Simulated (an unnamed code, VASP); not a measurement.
# One calculation of SnS2, two programs

```xyz
6
Lattice="3.6758 0.0000 0.0000 -1.8379 3.1834 0.0000 0.0000 0.0000 26.0915" Properties=species:S:1:pos:R:3 pbc="T T T"
S     0.0000    0.0000    8.6543
S     1.8379    1.0611   11.6094
S     0.0000    0.0000   14.4823
S     0.0000    2.1223   17.4368
Sn    0.0000    2.1223   10.1326
Sn    1.8379    1.0611   15.9596
```

Alike in both runs: functional PBE; dispersion D3(BJ); k mesh 9 × 9 × 1; occupations gaussian, width 0.05 eV; no spin polarisation.

The unnamed code relaxed the structure, and its values are those at the end. VASP's run is a single point on that final structure, the one shown.

|  | VASP | unnamed code |
| --- | --- | --- |
| version | VASP 6.6.1 | unnamed code |
| potentials or method | VASP PAW PBE potentials, release 64 (S, Sn_d), cutoff 400 eV | scalar-relativistic, plane waves, PAW |
| valence electrons in the cell | 52 | 52 |

|  | VASP | unnamed code | unnamed code less VASP |
| --- | --- | --- | --- |
| gap on the k mesh at the Fermi level (eV) | 1.53 | 1.53 | +0.002 |
| rms of the force components (eV/Å) | 0.005 | 0.006 | +0.0013 |

How long it took:

- unnamed code: 35 s of wall time on 1 thread of an Intel Xeon Platinum 8488C (Sapphire Rapids), started by `dft run input.yaml --threads 1 --pin off --max-ram 2211MiB --backend cpu --events-out ev --progress --plain --runs-dir out`.

Each time is that of a single run on a shared host, so it is rough. The unnamed code's time covers its whole relaxation, of 4 steps. The unnamed code was a development build. These times show the scale of the cost.
